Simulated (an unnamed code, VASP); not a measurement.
**Two plane-wave programs on CuAu**

The input POSCAR:

```
CuAu
1.0
    2.8107494552      0.0000000000      0.0000000000
    0.0000000000      2.8107494552      0.0000000000
    0.0000000000      0.0000000000      3.6850000000
Au Cu
1 1
Direct
    0.0000000000      0.0000000000      0.0000000000
    0.5000000000      0.5000000000      0.5000000000
```

INCAR.step1

```
PREC = Accurate
ENCUT = 520
EDIFF = 1E-5
ISMEAR = -1
SIGMA = 0.05
LREAL = F
LASPH = T
NELM = 100
ALGO = Normal
ISIF = 2
LWAVE = T
LCHARG = F
GGA = PE
NBANDS = 18
```

File INCAR.step2:

```
PREC = Accurate
ENCUT = 520
EDIFF = 1E-6
ISMEAR = -1
SIGMA = 0.05
LREAL = F
LASPH = T
NELM = 100
ALGO = Normal
ISIF = 2
LWAVE = F
LCHARG = F
METAGGA = R2SCAN
LHFCALC = T
AEXX = 0.1
LMIXTAU = T
PRECFOCK = Normal
ISTART = 1
NBANDS = 18
```

KPOINTS

```
Automatic mesh
0
Gamma
  5 5 4
```

File input:

```
crystal:
  lattice:
    - [2.8107494552, 0.0, 0.0]
    - [0.0, 2.8107494552, 0.0]
    - [0.0, 0.0, 3.685]
  atoms:
    - { symbol: Au, position: [0.0, 0.0, 0.0] }
    - { symbol: Cu, position: [0.5, 0.5, 0.5] }
hamiltonian:
  xc: r2scanh
  pseudopotentials: { kind: paw }
kpoints:
  mp_grid: { grid: [5, 5, 4] }
scf:
  occupations: { method: fermi_dirac, width: 0.05 }
output:
  forces: true
  stress: true
  eigenvalues: true
```

Alike in both runs: task single point; functional r2SCANh; k mesh 5 × 5 × 4; occupations fermi-dirac, width 0.05 eV; no spin polarisation.

```csv
,VASP,unnamed code
version,VASP 6.6.1,unnamed code
potentials or method,"VASP PAW PBE potentials, release 64 (Au, Cu)",unnamed-code PAW
plane-wave cutoff (eV),520,500
valence electrons in the cell,22,38
```

```csv
,VASP,unnamed code,unnamed code less VASP
gap on the k mesh at the Fermi level (eV),none,none,-
pressure (GPa),-0.7,-0.8,-0.08
"traceless stress, the component that is largest in VASP (GPa)",-0.55,-0.62,-0.074
```

VASP's potentials were made for PBE, not for r2SCANh. A gap of «none» marks a metal or a gap that the smearing closes. VASP's potentials hold 22 valence electrons a cell and the unnamed code's 38, so a difference there can come from the potentials and not from the codes.

The k mesh is coarse, so the values compare programs but aren't converged. Spin-orbit coupling is off throughout.

Time and hardware:

|  | VASP | unnamed code |
| --- | --- | --- |
| wall time | not given | 15 s |
| run on | 1 core | 2 threads |
| processor | virtual AMD Turin | AMD EPYC 7R13 (Zen 3) |
| GPUs | none | 1 NVIDIA H100 GPU |
| launch command | `mpirun -np 1 vasp_std > vasp.out` | not recorded |

Each time is that of a single run on a host shared with other jobs, which can slow it. A run may also have computed things that aren't shown. The unnamed code was a development build.
